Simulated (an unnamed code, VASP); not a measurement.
One calculation of K2S, two programs

```
CELL_PARAMETERS angstrom
0.00000 3.75604 3.75604
3.75604 0.00000 3.75604
3.75604 3.75604 0.00000
ATOMIC_POSITIONS crystal
S 0.00000 0.00000 0.00000
K 0.25000 0.25000 0.25000
K 0.75000 0.75000 0.75000
```

Change from the starting cell: volume scaled by 1.02.

Alike in both runs: task single point; functional PBE; k mesh 10 × 10 × 10; occupations fermi-dirac, width 0.03 eV; no spin polarisation.

|  | VASP | unnamed code |
| --- | --- | --- |
| version | VASP 6.6.1 | unnamed code |
| potentials or method | VASP PAW PBE potentials, release 64 (S, K_sv), cutoff 500 eV | all-electron LAPW, scalar-relativistic |

|  | VASP | unnamed code | unnamed code less VASP |
| --- | --- | --- | --- |
| gap on the k mesh at the Fermi level (eV) | 2.27 | 2.27 | 0.000 |
| pressure (GPa) | -0.3 | -0.3 | -0.02 |

The unnamed code ran all-electron here, and VASP with PAW potentials.

Cost of the runs:

- unnamed code: 29 s of wall time on 1 thread of an Intel Xeon at 2.5 GHz (Skylake/Cascade Lake), started by `dft run input.yaml --threads 1 --pin off --max-ram 4096MiB --backend cpu --events-out ev --progress --plain --runs-dir out`.

Each run was timed once on a host shared with other jobs, which can slow it. A run may also have computed things that aren't shown. The unnamed code was a development build. These times show the scale of the cost.
